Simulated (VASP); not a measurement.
**CdF2 (strained fluorite), r²SCAN single-point calculation: VASP's output and the unnamed code's**

POSCAR

```
Cd F
 1.0000000000000000
     0.0000000000000000    2.7211194579000000    2.7211194579000000
     2.7211194579000000    0.0000000000000000    2.7211194579000000
     2.7211194579000000    2.7211194579000000    0.0000000000000000
 Cd  F
   1   2
Cartesian
  0.0000000000000000  0.0000000000000000  0.0000000000000000
  1.3605597289500000  1.3605597289500000  1.3605597289500000
  4.0816791868499998  4.0816791868499998  4.0816791868499998
```

VASP ran with the recommended PBE PAW datasets (26 valence electrons in the cell).

From OUTCAR

```
k-points           NKPTS =     29   k-points in BZ     NKDIM =     29   number of bands    NBANDS=     20

   NELECT =      26.0000    total number of electrons

   dimension x,y,z NGX =    30 NGY =   30 NGZ =   30
   dimension x,y,z NGXF=    60 NGYF=   60 NGZF=   60

  energy-cutoff  :      520.00
  volume of cell :       40.30
      direct lattice vectors                 reciprocal lattice vectors
     0.000000000  2.721119458  2.721119458    -0.183747905  0.183747905  0.183747905
     2.721119458  0.000000000  2.721119458     0.183747905 -0.183747905  0.183747905
     2.721119458  2.721119458  0.000000000     0.183747905  0.183747905 -0.183747905

 k-points in reciprocal lattice and weights: KPOINTS created by Atomic Simulation Env
   0.00000000  0.00000000  0.00000000       0.002
   0.12500000  0.00000000  0.00000000       0.016
   0.25000000  0.00000000  0.00000000       0.016
   0.37500000  0.00000000  0.00000000       0.016
   0.50000000  0.00000000  0.00000000       0.008
   0.12500000  0.12500000  0.00000000       0.012
   0.25000000  0.12500000  0.00000000       0.047
   0.37500000  0.12500000  0.00000000       0.047
   ...

 E-fermi :  -2.0122

 k-point     1 :       0.0000    0.0000    0.0000
  band No.  band energies     occupation
      1     -23.8626      2.00000
      2     -22.8752      2.00000
      3      -7.6314      2.00000
      4      -7.6314      2.00000
      5      -7.6314      2.00000
      6      -6.5264      2.00000
      7      -6.5264      2.00000
      8      -3.0004      2.00000
      9      -3.0003      2.00000
     10      -3.0003      2.00000
     11      -2.6288      2.00000
     12      -2.6288      2.00000
     13      -2.6288      2.00000
     14       1.5541      0.00000
     15      11.3681      0.00000
     16      11.3681      0.00000
     17      11.3681      0.00000
     18      15.5497      0.00000
     19      18.5414      0.00000
     20      18.5414      0.00000

 k-point     2 :       0.1250    0.0000    0.0000
  band No.  band energies     occupation
      1     -23.8191      2.00000
      2     -22.9142      2.00000
      3      -7.5761      2.00000
      4      -7.5761      2.00000
      5      -7.4760      2.00000
      6      -6.5420      2.00000
      7      -6.5420      2.00000
      8      -3.4470      2.00000
      9      -3.1107      2.00000
     10      -3.1107      2.00000
     11      -2.7067      2.00000
     12      -2.6065      2.00000
     13      -2.6065      2.00000
     14       2.1033      0.00000
     15      10.5461      0.00000
     16      11.5996      0.00000
     17      11.5996      0.00000
     18      16.6734      0.00000
     19      18.1173      0.00000
     20      18.1173      0.00000

 k-point     3 :       0.2500    0.0000    0.0000
  band No.  band energies     occupation
      1     -23.6996      2.00000
      2     -23.0215      2.00000
      3      -7.4495      2.00000
      4      -7.4495      2.00000
      5      -7.0608      2.00000
      6      -6.5543      2.00000
      7      -6.5542      2.00000
      8      -4.1284      2.00000
      9      -3.3853      2.00000
     10      -3.3853      2.00000
     11      -3.1787      2.00000
     12      -2.5621      2.00000
     13      -2.5621      2.00000
     14       3.3791      0.00000
     15       9.2762      0.00000
     16      12.2037      0.00000
     17      12.2037      0.00000
     18      17.3999      0.00000
     19      17.3999      0.00000
     20      17.8124      0.00000

 k-point     4 :       0.3750    0.0000    0.0000
  band No.  band energies     occupation
      1     -23.5341      2.00000
      2     -23.1724      2.00000
      3      -7.3468      2.00000
      4      -7.3468      2.00000
      5      -6.5503      2.00000
      6      -6.5080      2.00000
      7      -6.5079      2.00000
      8      -4.5858      2.00000
      9      -3.8388      2.00000
     10      -3.6871      2.00000
     11      -3.6871      2.00000
     12      -2.5237      2.00000
     13      -2.5237      2.00000
     14       4.8140      0.00000
     15       8.1667      0.00000
     16      12.8988      0.00000
     17      12.8988      0.00000
     18      16.8576      0.00000
     19      16.8576      0.00000
     20      17.4591      0.00000

 ...

  Total       -0.5817107     -0.5817107     -0.5817107     -0.0000000     -0.0000000      0.0000000
  in kB      -23.1283586    -23.1283586    -23.1283586     -0.0000000     -0.0000000      0.0000000
  external PRESSURE =     -23.1283586 kB  Pullay stress =       0.0000000 kB

 POSITION                                       TOTAL-FORCE (eV/Angst)
 -----------------------------------------------------------------------------------
      0.00000      0.00000      0.00000         0.000000     -0.000000      0.000000
      1.36056      1.36056      1.36056         0.000000      0.000000     -0.000000
      4.08168      4.08168      4.08168        -0.000000      0.000000      0.000000
 -----------------------------------------------------------------------------------
    total drift:                                0.000000     -0.000000      0.000000

  FREE ENERGIE OF THE ION-ELECTRON SYSTEM (eV)
  ---------------------------------------------------
  free  energy   TOTEN  =       -33.7163643457 eV

  energy  without entropy=      -33.7163643457  energy(sigma->0) =      -33.71636435
```

Each program uses its own PAW datasets. VASP's cell holds 26 valence electrons and the unnamed code's 34. The unnamed code's stress includes a Pulay correction; VASP's doesn't.

Q: What does the unnamed code give for the same cell and level of theory?

A: gap between bands v and c 3.68 eV; least direct gap 4.23 eV; pressure -3.1 GPa.

The unnamed code printed

```
SCF 1 converged in 7 iterations: F = -9889.366278 eV  dr2 = 7.35e-9
  greatest PAW one-centre occupation: 1.003 electrons in one spin orbital (limit 2), on the Cd atom at site 0 (counted from 0), in its partial waves of l = 1
NSCF: frozen V_eff on 7 k-points
SCF converged after 7 iterations
Free energy (F): -9889.366278 eV
Harris-Foulkes:  -9889.366278 eV  (|F-HF|=3.54e-9)
Internal energy: -9889.366278 eV  (E = F + TS)
E sigma→0 (E₀):  -9889.366278 eV
Fermi energy:    5.430991 eV
--- Per-component energies (eV) ---
  E_band       = -534.136251
  E_kinetic    = 921.354690
  E_local      = -4301.687256  (includes V_loc(G=0)·N_el)
  E_nonlocal   = 183.996430
  E_hartree    = 1905.037539
  E_xc         = -325.733974
  E_vxc        = -475.849806  (∫ρ·V_xc dr)
  E_paw        = -4515.662357  (= ΣΔE_a)
  E_vpaw       = -705.704585  (= ΣTr[D̂ρ^β])
  E_aug_tail   = 0.002172  (compensation charges beyond the density's cutoff)
  E_vtau       = 33.680845  (kinetic-family band-sum trace: ∫τ·v_τ [+ j·A + Jᵃ·Aᵃ] dr)
  E_ewald      = -3756.045969
  E_core_change = -0.627554  (= ΣΔE_core)
  E_smearing   = -0.000000  (= −TS)
  E_closure    = 0.000000  (closes the sum)
  Σ components = -9889.366278   (vs F -9889.366278, Δ=0.00e0)
--- Forces (eV/Å), atoms counted from 1 ---
  atom   1  Cd    -0.00000000    -0.00000000    -0.00000000
  atom   2  F      0.00000000    -0.00000000    -0.00000000
  atom   3  F      0.00000000    -0.00000000    -0.00000000
  max |Σ_I F_I| component: 8.10e-18 eV/Å
--- Stress (GPa, compression-positive) ---
       -3.133450       0.000000       0.000000
        0.000000      -3.133450       0.000000
        0.000000      -0.000000      -3.133450
  P = ⅓ Tr σ = -3.1335 GPa (-31.335 kbar)
--- Band table (eV; the first three rows and the last of 29) ---
  k-point 0: bands = ["-95.5697", "-55.7703", "-55.7703", "-55.7703", "-16.3327", "-15.3524", "-0.1270", "-0.1270", "-0.1270", "0.9549", "0.9549", "4.5177", "4.5177", "4.5177", "4.8808", "4.8808", "4.8808", "9.1146", "18.9158", "18.9158", "18.9158"]
  k-point 1: bands = ["-95.5697", "-55.7706", "-55.7704", "-55.7704", "-16.2889", "-15.3913", "-0.0724", "-0.0724", "0.0267", "0.9396", "0.9396", "4.0745", "4.4073", "4.4073", "4.8043", "4.9038", "4.9038", "9.6607", "18.0907", "19.1484", "19.1484"]
  k-point 2: bands = ["-95.5697", "-55.7713", "-55.7705", "-55.7705", "-16.1695", "-15.4970", "0.0525", "0.0525", "0.4370", "0.9280", "0.9280", "3.3996", "4.1339", "4.1339", "4.3352", "4.9493", "4.9493", "10.9329", "16.8146", "19.7556", "19.7556"]
  k-point 28: bands = ["-95.5696", "-55.7717", "-55.7717", "-55.7711", "-15.8040", "-15.8040", "0.4314", "0.7441", "0.7727", "0.8872", "0.8872", "2.0918", "2.8985", "3.9707", "3.9707", "4.8748", "5.4310", "14.1496", "17.2144", "17.8501", "17.8501"]
```

VASP's potentials hold 26 valence electrons a cell and the unnamed code's 34, so a difference between the two programs can come from the potentials and not from the codes.

Timing: the r2SCAN single point behind this (3 atoms in its input) took 1.9 min on one MPI rank of Intel Xeon Platinum 8488C. Launch command: `mpirun -np 1 vasp_std`. The host was shared with other jobs.
